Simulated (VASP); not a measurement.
Write the native input for VASP 6.6.1 that does the following.

```
Task                   : relaxation of the atoms
Functional             : PBE
Dispersion             : D3(BJ)
Potentials or basis    : VASP PAW PBE potentials, release 64 (C, O)
Cutoff                 : 520 eV
k mesh                 : 4 × 4 × 4
Occupations            : gaussian, width 0.02 eV
Spin                   : no spin polarisation
Dipole correction      : no
Further INCAR settings : ALGO = Normal; EDIFF = 1e-07; IBRION = 2; EDIFFG = -0.01; NSW = 50
```

The structure of CO2 lies in POSCAR:

```
CO2
1.0
    5.8976406200      0.0000000000      0.0000000000
    0.0000000000      5.8976406200      0.0000000000
    0.0000000000      0.0000000000      5.8976406200
C O
4 8
Direct
    0.0000000000      0.0000000000      0.0000000000
    0.5000000000      0.0000000000      0.5000000000
    0.5000000000      0.5000000000      0.0000000000
    0.0000000000      0.5000000000      0.5000000000
    0.1158895899      0.1158895899      0.1158895899
    0.3841104101      0.8841104101      0.6158895899
    0.6158895899      0.3841104101      0.8841104101
    0.8841104101      0.6158895899      0.3841104101
    0.8841104101      0.8841104101      0.8841104101
    0.6158895899      0.1158895899      0.3841104101
    0.3841104101      0.6158895899      0.1158895899
    0.1158895899      0.3841104101      0.6158895899
```

These files were run (other wordings do the same):

INCAR

```
PREC = Accurate
ENCUT = 520
EDIFF = 1E-7
ISMEAR = 0
SIGMA = 0.02
LREAL = False
LASPH = True
NELM = 60
ALGO = Normal
ISIF = 2
LWAVE = False
LCHARG = False
GGA = PE
IVDW = 12
IBRION = 2
NSW = 50
EDIFFG = -0.01
```

KPOINTS

```
Automatic mesh
0
Gamma
  4 4 4
```

Potentials or basis: VASP PAW PBE potentials, release 64 (C, O).

Command:

```bash
$ cat potpaw_PBE.64/C/POTCAR potpaw_PBE.64/O/POTCAR > POTCAR
$ mpirun -np 1 vasp_std > vasp.out
```

It gave:

```json
{
  "Energy gained by relaxing": "2.3 meV/atom",
  "Ionic steps": "3",
  "Pressure after relaxing": "-0.6 GPa",
  "Band gap on the k mesh": "6.61 eV",
  "Dispersion energy per atom": "-0.058 eV"
}
```

It took 6.6 min on 1 thread of Oxide Virtual Turin-like Processor, on a shared host, peak memory 0.33 GiB.
